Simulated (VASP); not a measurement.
# ZnO: single point with PBE+D3(BJ)

ZnO, a slab with vacuum:

```
CELL_PARAMETERS angstrom
3.23400 0.00000 0.00000
-1.61700 2.80073 0.00000
0.00000 0.00000 28.00000
ATOMIC_POSITIONS crystal
Zn 0.33333 0.66667 0.50000
O 0.66667 0.33333 0.50000
```

```json
{
 "Program": "VASP 6.6.1",
 "Task": "single point",
 "Functional": "PBE",
 "Dispersion": "D3(BJ)",
 "Potentials or basis": "VASP PAW PBE potentials, release 64 (Zn, O)",
 "Cutoff": "520 eV",
 "k mesh": "9 × 9 × 1",
 "Occupations": "gaussian, width 0.02 eV",
 "Spin": "no spin polarisation",
 "Dipole correction": "yes",
 "Further INCAR settings": "ALGO = Normal; EDIFF = 1e-06; NBANDS = 16; NELMDL = -8"
}
```

* Band gap on the k mesh: 1.66 eV
* Dispersion energy per atom: -0.084 eV

Levels at points of the mesh, in eV from the valence-band top:
```csv
k point,band 7,band 8,band 9,band 10,band 11,band 12
"(0.00, 0.00, 0.00)",-2.81,0.00,0.00,1.66,4.31,4.95
```

Wall time 78 s on 1 thread of Intel Xeon 8481C (shared host), peak memory 0.36 GiB.
